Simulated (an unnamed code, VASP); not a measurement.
# One calculation of EuO, two programs

```xyz
2
Lattice="0.0000 2.5879 2.5879 2.5879 0.0000 2.5879 2.5879 2.5879 0.0000" Properties=species:S:1:pos:R:3 pbc="T T T"
Eu    2.5879    2.5879    2.5879
O     0.0000    0.0000    0.0000
```

Alike in both runs: functional PBE; k mesh 12 × 12 × 12; occupations gaussian, width 0.01 eV; collinear spin; Hubbard terms Eu f U = 6.0 eV.

The unnamed code relaxed the structure, and its values are those at the end. VASP's run is a single point on that final structure, the one shown.

```csv
,VASP,unnamed code
version,VASP 6.6.1,unnamed code
potentials or method,"VASP PAW PBE potentials, release 64 (Eu, O)","scalar-relativistic, plane waves, PAW"
plane-wave cutoff (eV),600,420
valence electrons in the cell,23,23
```

|  | VASP | unnamed code | unnamed code less VASP |
| --- | --- | --- | --- |
| gap on the k mesh at the Fermi level (eV) | 0.06 | 0.39 | +0.325 |
| least direct gap on the mesh (eV) | 0.23 | 0.62 | +0.391 |
| pressure (GPa) | -0.4 | 0.0 | +0.39 |
| net moment per atom (μB) | 3.50 | 3.50 | 0.000 |
| size of the moment on the site where the two differ most (μB) | 6.73 | 6.76 | +0.035 |

Site moments also hang on the region over which each program counts them. The programs project onto different local orbitals, so the same U acts differently, and such runs can settle in different states.

Neither program's run includes spin-orbit coupling.

Run times:

|  | unnamed code | VASP |
| --- | --- | --- |
| wall time | 10 s | not given |
| run on | 4 threads | 1 core |
| processor | Intel Xeon Platinum 8259CL (Skylake/Cascade Lake) | AMD EPYC 7R32 (Zen 2) |
| launch command | `dft run input.yaml --threads 4 --pin off --max-ram 10240MiB --backend cpu --events-out ev --progress --plain --runs-dir out` | `mpirun -np 1 vasp_std > vasp.out` |

Each time is that of a single run on a host shared with other jobs, which can slow it. The unnamed code's time covers its whole relaxation, of 4 steps. The unnamed code was a development build. These times show the scale of the cost.
